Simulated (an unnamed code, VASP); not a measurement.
WS2 in VASP and in the unnamed code

```
S W
1.0
     3.15127    0.00000    0.00000
    -1.57564    2.72908    0.00000
     0.00000    0.00000   21.34000
S W
2 1
Direct
  0.66667 0.33333 0.35672
  0.66667 0.33333 0.50310
  0.33333 0.66667 0.42995
```

Alike in both runs: task single point; functional PBEsol; k mesh 12 × 12 × 1; occupations gaussian, width 0.04 eV; non-collinear spin, spin-orbit coupling.

|  | VASP | unnamed code |
| --- | --- | --- |
| version | VASP 6.6.1 | unnamed code |
| potentials or method | VASP PAW PBE potentials, release 64 (S, W_sv), cutoff 400 eV | plane waves, PAW |
| valence electrons in the cell | 26 | 26 |

The unnamed code gave:

| Quantity | Value |
| --- | --- |
| rms of the force components (eV/Å) | 0.032 |

Problem. Estimate VASP's values.

Solution. rms of the force components (eV/Å): 0.051.

VASP's potentials were made for PBE, not for PBEsol, and the unnamed code warns of the same on its side. The unnamed code's warnings: xc potential rough in thin density.

Cost of the runs:

|  | VASP | unnamed code |
| --- | --- | --- |
| wall time | not given | 12 s |
| run on | 1 core | 2 threads |
| processor | virtual AMD Turin | Intel Xeon 6975P-C (Granite Rapids) |
| launch command | `mpirun -np 1 vasp_ncl > vasp.out` | `dft run input.yaml --threads 2 --pin off --max-ram 5120MiB --backend cpu --events-out ev --progress --plain --runs-dir out` |

Each run was timed once on a host shared with other jobs, which can slow it. A run may also have computed things that aren't shown. The unnamed code was a development build.
